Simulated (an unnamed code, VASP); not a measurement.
One calculation of Rb2MgGaC6N6, two programs

File INCAR:

```
  PREC = Accurate
  ENCUT = 520
  EDIFF = 1E-6
  ISMEAR = 0
  SIGMA = 0.1
  LREAL = Auto
  LASPH = True
  NELM = 150
  ALGO = Normal
  ISIF = 2
  LWAVE = False
  LCHARG = False
  ISPIN = 2
  MAGMOM = 0 0 0 0 1 1 1 1 1 1 1 1 1 1 1 1
  LORBIT = 11
  GGA = PE
  NBANDS = 62
```

Contents of KPOINTS:

```
regular mesh
0
Gamma
  4 4 4
```

POSCAR

```
Rb2MgGaC6N6
1.0
    0.0000000000      5.1350000000      5.1350000000
    5.1350000000      0.0000000000      5.1350000000
    5.1350000000      5.1350000000      0.0000000000
Rb Mg Ga C N
2 1 1 6 6
Direct
    0.2500000000      0.2500000000      0.2500000000
    0.7500000000      0.7500000000      0.7500000000
    0.0000000000      0.0000000000      0.0000000000
    0.5000000000      0.5000000000      0.5000000000
    0.8072054500      0.1927945500      0.1927945500
    0.1927945500      0.8072054500      0.1927945500
    0.1927945500      0.1927945500      0.8072054500
    0.1927945500      0.8072054500      0.8072054500
    0.8072054500      0.1927945500      0.8072054500
    0.8072054500      0.8072054500      0.1927945500
    0.6932814000      0.3067186000      0.3067186000
    0.3067186000      0.6932814000      0.3067186000
    0.3067186000      0.3067186000      0.6932814000
    0.3067186000      0.6932814000      0.6932814000
    0.6932814000      0.3067186000      0.6932814000
    0.6932814000      0.6932814000      0.3067186000
```

Input for the unnamed code:

```yaml
crystal:
  lattice:
    - [0.0, 5.135, 5.135]
    - [5.135, 0.0, 5.135]
    - [5.135, 5.135, 0.0]
  atoms:
    - { symbol: Rb, position: [0.25, 0.25, 0.25] }
    - { symbol: Rb, position: [0.75, 0.75, 0.75] }
    - { symbol: Mg, position: [0.0, 0.0, 0.0] }
    - { symbol: Ga, position: [0.5, 0.5, 0.5] }
    - { symbol: C, position: [0.80720545, 0.19279455, 0.19279455], spin: 1.0 }
    - { symbol: C, position: [0.19279455, 0.80720545, 0.19279455], spin: 1.0 }
    - { symbol: C, position: [0.19279455, 0.19279455, 0.80720545], spin: 1.0 }
    - { symbol: C, position: [0.19279455, 0.80720545, 0.80720545], spin: 1.0 }
    - { symbol: C, position: [0.80720545, 0.19279455, 0.80720545], spin: 1.0 }
    - { symbol: C, position: [0.80720545, 0.80720545, 0.19279455], spin: 1.0 }
    - { symbol: "N", position: [0.6932814, 0.3067186, 0.3067186], spin: 1.0 }
    - { symbol: "N", position: [0.3067186, 0.6932814, 0.3067186], spin: 1.0 }
    - { symbol: "N", position: [0.3067186, 0.3067186, 0.6932814], spin: 1.0 }
    - { symbol: "N", position: [0.3067186, 0.6932814, 0.6932814], spin: 1.0 }
    - { symbol: "N", position: [0.6932814, 0.3067186, 0.6932814], spin: 1.0 }
    - { symbol: "N", position: [0.6932814, 0.6932814, 0.3067186], spin: 1.0 }
basis:
  ecutwfc: 420
kpoints:
  mp_grid: { grid: [4, 4, 4] }
hamiltonian:
  xc: pbe
scf:
  occupations: { method: gaussian, width: 0.1 }
  lower_state_search: "off"
output:
  forces: true
  stress: true
  eigenvalues: true
  populations: true
magnetization:
  spin_polarized: true
```

Alike in both runs: task single point; functional PBE; k mesh 4 × 4 × 4; occupations gaussian, width 0.1 eV; collinear spin.

```csv
,VASP,unnamed code
version,VASP 6.6.1,unnamed code
potentials or method,"VASP PAW PBE potentials, release 64 (Rb_sv, Mg, Ga_d, C, N)","scalar-relativistic, plane waves, PAW"
plane-wave cutoff (eV),520,420
valence electrons in the cell,87,95
```

```csv
,VASP,unnamed code,unnamed code less VASP
gap on the k mesh at the Fermi level (eV),none,none,-
pressure (GPa),10.7,10.2,-0.47
rms of the force components (eV/Å),0.536,0.534,-0.0021
net moment per atom (μB),0.00,0.00,0.000
```

Atom by atom the forces differ by 0.190 eV/Å (rms over components). A gap of «none» marks a metal or a gap that the smearing closes. VASP's potentials hold 87 valence electrons a cell and the unnamed code's 95, so a difference there can come from the potentials and not from the codes. The unnamed code's warnings: seeded moment not kept.

Noted on VASP's run: the standard files for N, O and F lose accuracy on very short bonds.

Run times:

|  | unnamed code | VASP |
| --- | --- | --- |
| wall time | 13 s | not given |
| run on | 1 thread | 1 core |
| processor | AMD EPYC 9R45 (Zen 5) | Intel Xeon Platinum 8488C (Sapphire Rapids) |
| launch command | `dft run input.yaml --threads 1 --pin off --max-ram 2560MiB --backend cpu --events-out ev --progress --plain --runs-dir out` | `mpirun -np 1 vasp_std > vasp.out` |

Each run was timed once on a shared host, so it is rough. A time includes anything else that the run computed. The unnamed code was a development build.
